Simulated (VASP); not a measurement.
In4SbAs3:

```
As Sb In
1.0
     4.44710    0.00000    0.00000
    -2.22355    3.85130    0.00000
     0.00000    0.00000   14.61704
As Sb In
3 1 4
Cartesian
  2.2235 1.2838 -0.1007
  2.2235 1.2838 7.4174
  0.0000 2.5675 10.9660
  0.0000 2.5675 3.6288
  2.2235 1.2838 11.8220
  2.2235 1.2838 4.7413
  0.0000 2.5675 8.2755
  0.0000 2.5675 0.7551
```

| Property | Result |
| --- | --- |
| Program | VASP 6.6.1 |
| Task | relaxation of cell and atoms |
| Functional | r2SCAN |
| Potentials or basis | VASP PAW PBE potentials, release 64 (As, Sb, In_d) |
| Cutoff | 600 eV |
| k mesh | 6 × 6 × 2 |
| Occupations | fermi-dirac, width 0.02 eV |
| Spin | no spin polarisation |

At the start: pressure -1.8 GPa; volume 31.29 Å³/atom.

Q: How do energy, volume and symmetry change on relaxing?

A: Over 7 steps the energy falls by 6.5 meV/atom and the volume is 30.16 Å³/atom (-3.6 %); space group P3m1 (No. 156, to 0.1 Å) before and after.

Step by step:
```csv
step,energy change (eV),largest force (eV/Å),pressure (GPa),volume (Å³)
1,0.0000,0.0542,-1.78,250.35
2,-0.0431,0.0868,0.79,237.95
3,-0.0516,0.0456,0.01,241.40
4,-0.0516,0.0434,-0.04,241.58
5,-0.0518,0.0223,-0.03,241.55
6,-0.0518,0.0147,-0.03,241.51
7,-0.0519,0.0041,0.02,241.26
```

Final structure:
```cif
data_structure
_symmetry_space_group_name_H-M 'P 1'
_symmetry_Int_Tables_number 1
_cell_length_a 4.3900
_cell_length_b 4.3900
_cell_length_c 14.4553
_cell_angle_alpha 90.000
_cell_angle_beta 90.000
_cell_angle_gamma 120.000
_cell_volume 241.26
loop_
_atom_site_label
_atom_site_type_symbol
_atom_site_fract_x
_atom_site_fract_y
_atom_site_fract_z
_atom_site_occupancy
As1 As 0.66667 0.33333 0.99300 1
As2 As 0.66667 0.33333 0.50741 1
As3 As 0.33333 0.66667 0.75008 1
Sb1 Sb 0.33333 0.66667 0.24806 1
In1 In 0.66667 0.33333 0.80898 1
In2 In 0.66667 0.33333 0.32454 1
In3 In 0.33333 0.66667 0.56620 1
In4 In 0.33333 0.66667 0.05174 1
```

Caveat: the PAW data sets were made with another functional, which shifts forces and pressure a little.

Cost: the r2SCAN cell relaxation behind this (8 atoms in its input) took 1.9 h of wall time on one MPI rank of virtual AMD Turin. The command was `mpirun -np 1 vasp_std > vasp.out`. The host was shared, so the time is rough.
